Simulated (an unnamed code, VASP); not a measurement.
# BeTe: VASP beside the unnamed code

```
CELL_PARAMETERS angstrom
0.07543 2.90405 2.90405
2.90405 0.07543 2.90405
2.90405 2.90405 0.07543
ATOMIC_POSITIONS crystal
Be 0.00100 0.00100 0.00100
Te 0.24900 0.24900 0.24900
```

Change from the starting cell: shear_111 strain +4.0%.

Alike in both runs: task single point; functional HSE06; k mesh 6 × 6 × 6; no spin polarisation.

|  | VASP | unnamed code |
| --- | --- | --- |
| version | VASP 6.6.1 | unnamed code |
| potentials or method | VASP PAW PBE potentials, release 64 (Be, Te) | plane waves, PAW |
| plane-wave cutoff (eV) | 520 | 420 |
| occupations | gaussian, width 0.01 eV | fixed |
| valence electrons in the cell | 8 | 18 |

The unnamed code gave:

| Item | Value |
| --- | --- |
| gap on the k mesh at the Fermi level (eV) | 2.66 |
| pressure (GPa) | -2.8 |
| traceless stress, the component that is largest in VASP (GPa) | -1.26 |

Problem. Estimate VASP's values.

Solution. gap on the k mesh at the Fermi level (eV): 2.64; pressure (GPa): -3.0; traceless stress, the component that is largest in VASP (GPa): -1.26.

VASP's potentials hold 8 valence electrons a cell and the unnamed code's 18, so a difference there can come from the potentials and not from the codes. The unnamed code's warnings: stress exchange threshold loose, stress scf threshold loose.

Neither program's run includes spin-orbit coupling.

Run times:

- unnamed code: 69 s of wall time on 4 threads of an Arm Neoverse N1, started by `dft run input.yaml --threads 4 --pin off --max-ram 4608MiB --backend cpu --events-out ev --progress --plain --runs-dir out`.

Each run was timed once on a shared host, so it is rough. A time includes anything else that the run computed. The unnamed code was a development build. These times show the scale of the cost.
